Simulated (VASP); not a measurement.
# Co (P6_3/mmc) in VASP: single point with PBE

Aim: the single point of Co with PBE.

All numbers are computed with VASP 6.6.1; they aren't measurements. Logs are shortened: lines on timing, memory, paths and dates and some standing lists are left out, and cuts for length are marked.

## 1. The cell of the first run

Symmetry: P6_3/mmc, No. 194, hexagonal system. The conventional cell has a = 2.504 Å, b = 2.504 Å, c = 4.064 Å, α = 90.00°, β = 90.00°, γ = 120.00°. Co (site symmetry -6m2) has 12 Co at 2.49 to 2.50 Å within 3.3 Å.

## 2. Single point, PBE, non-collinear spin, typed start

The input, INCAR:

```
ALGO = Normal
EDIFF = 1E-6
ENCUT = 600
GGA = PE
GGA_COMPAT = False
ISIF = 2
ISMEAR = 0
LASPH = True
LCHARG = False
LMAXMIX = 4
LNONCOLLINEAR = True
LORBIT = 11
LREAL = False
LWAVE = False
MAGMOM = 0 0 1.8 0 0 1.8
NBANDS = 30
NELM = 200
PREC = Accurate
SIGMA = 0.1
```

The input, KPOINTS:

```
k-points
0
Gamma
  4 4 2
```

The input, POSCAR:

```
Co
1.0
    2.5037797285      0.0000000000      0.0000000000
   -1.2518898642      2.1683368501      0.0000000000
    0.0000000000      0.0000000000      4.0637733208
Co
2
Direct
    0.3333333330      0.6666666670      0.2500000000
    0.6666666670      0.3333333330      0.7500000000
```

Potentials or basis: VASP PAW PBE potentials, release 64 (Co).

The run is started by

```
> cat potpaw_PBE.64/Co/POTCAR > POTCAR
> mpirun -np 1 vasp_ncl > vasp.out
```

OUTCAR:

```text
EDIFF = 1E-6
   ENCUT = 600
   GGA = PE
   ISIF = 2
   ISMEAR = 0
   LASPH = True
   LNONCOLLINEAR = True
   LORBIT = 11
   LREAL = False
   NELM = 200
   PREC = Accurate

 ion  position               nearest neighbor table
   1  0.333  0.667  0.250-   2 2.49   2 2.49   2 2.49   2 2.49   2 2.49   2 2.49
   2  0.667  0.333  0.750-   1 2.49   1 2.49   1 2.49   1 2.49   1 2.49   1 2.49

  LATTYP: Found a hexagonal cell.
 ALAT       =     2.5037797285
 C/A-ratio  =     1.6230554448

  Lattice vectors:

 A1 = (   2.5037797285,   0.0000000000,   0.0000000000)
 A2 = (  -1.2518898642,   2.1683368501,   0.0000000000)
 A3 = (   0.0000000000,   0.0000000000,   4.0637733208)

Analysis of symmetry for initial positions (statically):
=====================================================================
 Subroutine PRICEL returns:
 Original cell was already a primitive cell.

 Routine SETGRP: Setting up the symmetry group for a
 hexagonal supercell.

 Subroutine GETGRP returns: Found 24 space group operations
 (whereof 12 operations were pure point group operations)
 out of a pool of 24 trial point group operations.

The static configuration has the point symmetry D_3d.
 The point group associated with its full space group is D_6h.

Analysis of symmetry for dynamics (positions and initial velocities):
=====================================================================
 Subroutine PRICEL returns:
 Original cell was already a primitive cell.

 Routine SETGRP: Setting up the symmetry group for a
 hexagonal supercell.

 Subroutine GETGRP returns: Found 24 space group operations
 (whereof 12 operations were pure point group operations)
 out of a pool of 24 trial point group operations.

The dynamic configuration has the point symmetry D_3d.
 The point group associated with its full space group is D_6h.

Analysis of structural, dynamic, and magnetic symmetry:
=====================================================================
 Subroutine PRICEL returns:
 Original cell was already a primitive cell.

 Routine SETGRP: Setting up the symmetry group for a
 hexagonal supercell.

 Subroutine GETGRP returns: Found 12 space group operations
 (whereof  6 operations were pure point group operations)
 out of a pool of 24 trial point group operations.

The overall configuration has the point symmetry S_6 .
 The point group associated with its full space group is C_6h.

 Subroutine INISYM returns: Found 12 space group operations
 (whereof  6 operations are pure point group operations),
 and found     1 'primitive' translations

----------------------------------------------------------------------------------------

                                     Primitive cell

  volume of cell :      22.0624

  direct lattice vectors                    reciprocal lattice vectors
     2.503779729  0.000000000  0.000000000     0.399396156  0.230591478  0.000000000
    -1.251889864  2.168336850  0.000000000     0.000000000  0.461182957  0.000000000
     0.000000000  0.000000000  4.063773321     0.000000000  0.000000000  0.246076718

  length of vectors
     2.503779729  2.503779728  4.063773321     0.461182957  0.461182957  0.246076718

  position of ions in fractional coordinates (direct lattice)
     0.333333333  0.666666667  0.250000000
     0.666666667  0.333333333  0.750000000

  ion indices of the primitive-cell ions
   primitive index   ion index
                 1           1
                 2           2

----------------------------------------------------------------------------------------

 KPOINTS: k-points

Automatic generation of k-mesh.
 Grid dimensions read from file:
 generate k-points for:    4    4    2

 Generating k-lattice:

  Cartesian coordinates                     Fractional coordinates (reciprocal lattice)
     0.099849039  0.057647870  0.000000000     0.250000000  0.000000000  0.000000000
     0.000000000  0.115295739  0.000000000     0.000000000  0.250000000  0.000000000
     0.000000000  0.000000000  0.123038359     0.000000000  0.000000000  0.500000000

  Length of vectors
     0.115295739  0.115295739  0.123038359

  Shift w.r.t. Gamma in fractional coordinates (k-lattice)
     0.000000000  0.000000000  0.000000000

 Subroutine IBZKPT returns following result:
 ===========================================

 Found      8 irreducible k-points:

 Following reciprocal coordinates:
            Coordinates               Weight
  0.000000  0.000000  0.000000      1.000000
  0.250000  0.000000  0.000000      6.000000
  0.500000  0.000000  0.000000      3.000000
  0.250000  0.250000  0.000000      6.000000
  0.000000  0.000000  0.500000      1.000000
  0.250000  0.000000  0.500000      6.000000
  0.500000  0.000000  0.500000      3.000000
  0.250000  0.250000  0.500000      6.000000
   k-points           NKPTS =      8   k-points in BZ     NKDIM =      8   number of bands    NBANDS=     30
   number of dos      NEDOS =    301   number of ions     NIONS =      2
   total plane-waves  NPLWV =  12800
   dimension x,y,z NGX =    20 NGY =   20 NGZ =   32
   dimension x,y,z NGXF=    40 NGYF=   40 NGZF=   64
   ions per type =               2
   NGX,Y,Z   is equivalent  to a cutoff of  13.28, 13.28, 13.09 a.u.
   NGXF,Y,Z  is equivalent  to a cutoff of  26.56, 26.56, 26.18 a.u.
 SYSTEM =  unknown system
   PREC   = accura    normal or accurate (medium, high low for compatibility)
   ISTART =      0    job   : 0-new  1-cont  2-samecut
   ICHARG =      2    charge: 1-file 2-atom 10-const
   ISPIN  =      1    spin polarized calculation?
   LNONCOLLINEAR =      T non collinear calculations
   LSORBIT =      F    spin-orbit coupling
   LASPH  =      T    aspherical Exc in radial PAW
   ENCUT  =  600.0 eV  44.10 Ry    6.64 a.u.   5.00  5.00  8.12*2*pi/ulx,y,z
   NELM   =    200;   NELMIN=  2; NELMDL= -5     # of ELM steps
   EDIFF  = 0.1E-05   stopping-criterion for ELM
   LREAL  =      F    real-space projection
   EDIFFG = 0.1E-04   stopping-criterion for IOM
   NSW    =      0    number of steps for IOM
   IBRION =     -1    ionic relax: 0-MD 1-quasi-New 2-CG
   NFREE  =      0    steps in history (QN), initial steepest desc. (CG)
   ISIF   =      2    stress and relaxation
   ISYM   =      2    0-nonsym 1-usesym 2-fastsym
   POTIM  = 0.5000    time-step for ionic-motion
   TEBEG  =    0.0;   TEEND  =   0.0 temperature during run
   PSTRESS=    0.0 pullay stress
   NELECT =      18.0000    total number of electrons
   NUPDOWN=      -1.0000    fix difference up-down
   EMIN   =  10.00;   EMAX   =-10.00  energy-range for DOS
   EFERMI =   0.00;   METHOD = LEGACY
   ISMEAR =     0;   SIGMA  =   0.10  broadening in eV -4-tet -1-fermi 0-gaus
   EFERMI_NEDOS =   21; number of points for ismear=-14 and -15
   IALGO  =     38    algorithm
   IMIX   =      4    mixing-type and parameters
     AMIX     =   0.40;   BMIX     =  1.00
     AMIX_MAG =   1.60;   BMIX_MAG =  1.00
  volume/ion in A,a.u.               =      11.03        74.44
  Fermi-wavevector in a.u.,A,eV,Ry     =   1.529730  2.890771 31.838653  2.340075
  Thomas-Fermi vector in A             =   2.637311
   LORBIT       =     11    0 simple, 1 ext, 2 COOP (PROOUT), +10 PAW based schemes
   GGA     = PE    functional components
   LHFCALC =     F    Hartree Fock is set to
   AEXX    =    0.0000 exact exchange contribution
   IVDW    =     0    specifies the selected vdW correction
   LEPSILON=     F    determine dielectric tensor
   LRPA    =     F    only Hartree local field effects (RPA)
 Gauss-broadening in eV      SIGMA  =   0.10
  energy-cutoff  :      600.00
  volume of cell :       22.06
 maximum number of plane-waves:      1498
 NGX is ok and might be reduce to    20

 number of electron      17.9999997 magnetization      -0.0000000     -0.0000000      3.3737956

 number of electron      17.9999997 magnetization      -0.0000000      0.0000000      3.3737900

 number of electron      17.9999997 magnetization       0.0000000      0.0000000      3.3737900

 Free energy of the ion-electron system (eV)
  ---------------------------------------------------
  ext. energy  EPLUGINS =         0.00000000
  ---------------------------------------------------
  free energy    TOTEN  =       -14.04000069 eV

  energy without entropy =      -14.03007634  energy(sigma->0) =      -14.03503852

 E-fermi :  10.0456     XC(G=0): -13.2983

 val. band max:        9.9604680120   @ k =   0.0000   0.0000   0.0000
 cond. band min:      10.0600439563   @ k =   0.5000   0.0000   0.5000
 fundamental gap:      0.0995759443
 Fermi energy:        10.0456334730

 k-point     1 :       0.0000    0.0000    0.0000
  band No.  band energies     occupation
      1       1.1919      1.00000
      2       1.2299      1.00000
      3       4.9580      1.00000
      4       5.9887      1.00000
      5       7.4143      1.00000
      6       7.4836      1.00000
[... 22 lines left out ...]
     29      34.3341      0.00000
     30      34.3341      0.00000
[... 200 lines left out ...]
  band No.  band energies     occupation
      1       5.7538      1.00000
      2       5.7538      1.00000
      3       6.7446      1.00000
      4       6.7446      1.00000
      5       6.7721      1.00000
      6       6.7721      1.00000
[... 22 lines left out ...]
     29      21.3770      0.00000
     30      21.3770      0.00000

------------------------ aborting loop because EDIFF is reached ----------------------------------------

  FORCE on cell =-STRESS in cart. coord.  units (eV):
  Direction    XX          YY          ZZ          XY          YZ          ZX
  --------------------------------------------------------------------------------------
  -------------------------------------------------------------------------------------
  Total       -0.5066829     -0.5066829      0.0023148      0.0000001      0.0000000     -0.0000000
  in kB      -36.7954779    -36.7954779      0.1681011      0.0000067      0.0000000     -0.0000000
  external PRESSURE =     -24.4742849 kB  Pullay stress =       0.0000000 kB

 VOLUME and BASIS-vectors are now :
 -----------------------------------------------------------------------------
  energy-cutoff  :      600.00
  volume of cell :       22.06
      direct lattice vectors                 reciprocal lattice vectors
     2.503779729  0.000000000  0.000000000     0.399396156  0.230591478  0.000000000
    -1.251889864  2.168336850  0.000000000     0.000000000  0.461182957  0.000000000
     0.000000000  0.000000000  4.063773321     0.000000000  0.000000000  0.246076718

 POSITION                                       TOTAL-FORCE (eV/Angst)
 -----------------------------------------------------------------------------------
     -0.00000      1.44556      1.01594         0.000000     -0.000000      0.000000
      1.25189      0.72278      3.04783        -0.000000      0.000000     -0.000000
 -----------------------------------------------------------------------------------
    total drift:                               -0.000000      0.000000     -0.000000

  FREE ENERGIE OF THE ION-ELECTRON SYSTEM (eV)
  ---------------------------------------------------
  free  energy   TOTEN  =       -14.0400006922 eV

  energy  without entropy=      -14.0300763411  energy(sigma->0) =      -14.03503852

 total charge

# of ion       s       p       d       tot
------------------------------------------
    1        0.485   0.492   7.268   8.246
    2        0.485   0.492   7.268   8.246
--------------------------------------------------
tot          0.971   0.984  14.537  16.492

 magnetization (x)

# of ion       s       p       d       tot
------------------------------------------
    1       -0.000  -0.000   0.000  -0.000
    2        0.000  -0.000   0.000   0.000
--------------------------------------------------
tot         -0.000  -0.000   0.000  -0.000

 magnetization (y)

# of ion       s       p       d       tot
------------------------------------------
    1        0.000  -0.000   0.000  -0.000
    2        0.000  -0.000  -0.000  -0.000
--------------------------------------------------
tot          0.000  -0.000  -0.000  -0.000

 magnetization (z)

# of ion       s       p       d       tot
------------------------------------------
    1       -0.011  -0.036   1.748   1.700
    2       -0.011  -0.036   1.748   1.700
--------------------------------------------------
tot         -0.022  -0.073   3.496   3.401
```

It took 78 s on 1 thread of Intel Xeon 8481C, shared host; peak memory 0.2 GiB.

Results:

* Free energy: -14.0400 eV
* Pressure: -2.4 GPa
* Band gap on the k mesh: zero (bands 18 and 19 overlap by 2.16 eV)
* Net moment: 3.37 μB per cell
* Valence electrons inside the program's atomic spheres: Co 8.25

Levels at points of the mesh, in eV from the Fermi level:
```tsv
k point	band 15	band 16	band 17	band 18	band 19	band 20	band 21	band 22
(0.00, 0.00, 0.00)	-0.79	-0.79	-0.54	-0.54	-0.15	-0.14	-0.09	-0.09
(0.50, 0.00, 0.00)	-0.58	-0.57	-0.50	1.21	1.24	1.34	1.37	2.58
(0.00, 0.00, 0.50)	-1.10	-1.10	-0.94	-0.94	-0.94	-0.94	0.76	0.76
(0.50, 0.00, 0.50)	0.01	0.01	0.34	0.34	1.31	1.31	1.55	1.55
```

Moments on the atoms (μB; x, y, z):
```
Co  0.00 0.00 1.70
Co  0.00 0.00 1.70
```

Caveat: the k points lie up to 0.77 Å⁻¹ apart, too coarse for converged energies and pressures of a metal.

The gap in the log of VASP goes by the Fermi energy; the results here count the filled bands.